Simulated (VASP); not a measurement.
Write the native input for VASP 6.6.1 that does the following.

* Task: single point
* Functional: r2SCAN
* Potentials or basis: VASP PAW PBE potentials, release 64 (Hf_pv, N)
* Cutoff: 520 eV
* k mesh: 13 × 13 × 1
* Occupations: fermi-dirac, width 0.1 eV
* Spin: no spin polarisation
* Dipole correction: yes
* Further INCAR settings: ALGO = Normal; EDIFF = 1e-06; NBANDS = 32

HfN, a slab with vacuum:

```
CELL_PARAMETERS angstrom
3.20005 0.00000 0.00000
0.00000 3.20005 0.00000
0.00000 0.00000 20.52560
ATOMIC_POSITIONS crystal
Hf 0.25000 0.25000 0.38976
Hf 0.75000 0.75000 0.50000
Hf 0.25000 0.25000 0.61024
N 0.75000 0.75000 0.38976
N 0.25000 0.25000 0.50000
N 0.75000 0.75000 0.61024
```

These files were run (other wordings do the same):

POSCAR

```
HfN
1.0
    3.2000541873      0.0000000000      0.0000000000
    0.0000000000      3.2000541873      0.0000000000
    0.0000000000      0.0000000000     20.5256000000
Hf N
3 3
Direct
    0.2500000000      0.2500000000      0.3897581549
    0.7500000000      0.7500000000      0.5000000000
    0.2500000000      0.2500000000      0.6102418451
    0.7500000000      0.7500000000      0.3897581549
    0.2500000000      0.2500000000      0.5000000000
    0.7500000000      0.7500000000      0.6102418451
```

INCAR.step1

```
SYSTEM = HfN
PREC = Accurate ; ENCUT = 520
ISMEAR = -1 ; SIGMA = 0.1
LREAL = .False. ; LASPH = .True.
NELM = 100 ; LDIPOL = .True.
IDIPOL = 3 ; DIPOL = 0.5 0.5 0.500
NBANDS = 32 ; GGA = PE
ALGO = Normal ; EDIFF = 1E-4
LWAVE = .True. ; LCHARG = .False.
```

INCAR.step2

```
SYSTEM = HfN
PREC = Accurate ; ENCUT = 520
EDIFF = 1E-6 ; ISMEAR = -1
SIGMA = 0.1 ; LREAL = .False.
LASPH = .True. ; NELM = 100
ALGO = Normal ; ISIF = 2
LWAVE = .False. ; LCHARG = .True.
LDIPOL = .True. ; IDIPOL = 3
DIPOL = 0.5 0.5 0.500 ; METAGGA = R2SCAN
LMIXTAU = .True. ; LELF = .True.
LVHAR = .True. ; LVACPOTAV = .True.
NBANDS = 32 ; ISTART = 1
```

KPOINTS

```
regular mesh
0
Gamma
  13 13 1
  0 0 0
```

Potentials or basis: VASP PAW PBE potentials, release 64 (Hf_pv, N).

Run with:

```bash
$ cat potpaw_PBE.64/Hf_pv/POTCAR potpaw_PBE.64/N/POTCAR > POTCAR
$ cp INCAR.step1 INCAR
$ mpirun -np 1 vasp_std > vasp.out
$ cp INCAR.step2 INCAR
$ mpirun -np 1 vasp_std > vasp.out
```

It gave:

| Item | Value |
| --- | --- |
| Largest force | 1.484 eV/Å |
| Band gap on the k mesh | zero (an odd number of electrons rules out a gap without spin polarisation) |

Caveat: the PAW data sets were made with another functional, which shifts forces and pressure a little; spin-orbit coupling is left out, which moves the levels of the heavy elements; an odd number of electrons without spin polarisation forces a metal; a magnetic or distorted state may lie lower.

Run time: 19 min on 1 thread of Intel Xeon 8481C, on a shared host, peak memory 0.43 GiB.
